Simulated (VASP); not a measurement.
Wanted: the native input for a VASP 6.6.1 run.

- Task: single point
- Functional: PBE
- Potentials or basis: VASP PAW PBE potentials, release 64 (Rb_sv, Zr_sv, O)
- Cutoff: 520 eV
- k mesh: 1 × 1 × 1
- Occupations: fermi-dirac, width 0.05 eV
- Spin: no spin polarisation
- Dipole correction: no
- Further INCAR settings: ALGO = Normal; EDIFF = 1e-06; NBANDS = 114; ISYM = 0

The structure of Rb2ZrO3 lies in POSCAR:

```
Rb2ZrO3
1.0
    7.8401040000      0.0535810000      0.2128340000
    0.0535810000      8.5551230000      0.0265540000
    0.2128340000      0.0265540000      8.3948760000
Rb Zr O
8 4 12
Direct
    0.3775917730      0.4832581373      0.4357704862
    0.4251760152      0.1820416082      0.6778374279
    0.6492843213      0.8768242866      0.8150966171
    0.7573621480      0.6107488616      0.5728758542
    0.2612298081      0.0189105608      0.0793805964
    0.7262701372      0.7949187537      0.1940199890
    0.1233224829      0.8855611199      0.4901315508
    0.9524224261      0.3349034086      0.7548919246
    0.7446160053      0.1653600438      0.3885371775
    0.0220365299      0.4213909924      0.2060890787
    0.2852963966      0.5936975297      0.8993425493
    0.5367353069      0.3344070273      0.0871407313
    0.0315887588      0.5718338039      0.3684158483
    0.0382614945      0.5807890505      0.0086294760
    0.6953882733      0.3077436656      0.5609132174
    0.9879657491      0.1860816543      0.3020022077
    0.7443416111      0.3765796184      0.2264245597
    0.2688048940      0.3570991688      0.1246837676
    0.7735321220      0.9485274075      0.4870352900
    0.5246445107      0.1366001363      0.2658377003
    0.6052600812      0.2112964114      0.9039229777
    0.2611103935      0.4426397316      0.7326239214
    0.5164186447      0.5755038188      0.0162241379
    0.3147522033      0.7900625004      0.7724031552
```

These files were run (other wordings do the same):

INCAR

```
SYSTEM = Rb2ZrO3
  PREC = Accurate
  ENCUT = 520
  EDIFF = 1E-6
  ISMEAR = -1
  SIGMA = 0.05
  LREAL = .FALSE.
  LASPH = .TRUE.
  NELM = 120
  ALGO = Normal
  ISIF = 2
  LWAVE = .FALSE.
  LCHARG = .FALSE.
  GGA = PE
  ISYM = 0
  NBANDS = 114
  GGA_COMPAT = .FALSE.
```

KPOINTS

```
regular mesh
0
G
  1 1 1
  0 0 0
```

Potentials or basis: VASP PAW PBE potentials, release 64 (Rb_sv, Zr_sv, O).

Launch:

```bash
$ cat potpaw_PBE.64/Rb_sv/POTCAR potpaw_PBE.64/Zr_sv/POTCAR potpaw_PBE.64/O/POTCAR > POTCAR
$ mpirun -np 1 vasp_gam > vasp.out
```

It gave:

* Pressure: -0.4 GPa
* Largest force: 1.343 eV/Å

Caveat: the k points lie up to 0.80 Å⁻¹ apart, too coarse for converged energies, forces and pressures; the atoms stand as in a frame of molecular dynamics.

Wall time 2.8 min on 1 thread of Intel Xeon 8481C, on a shared host, peak memory 0.5 GiB.
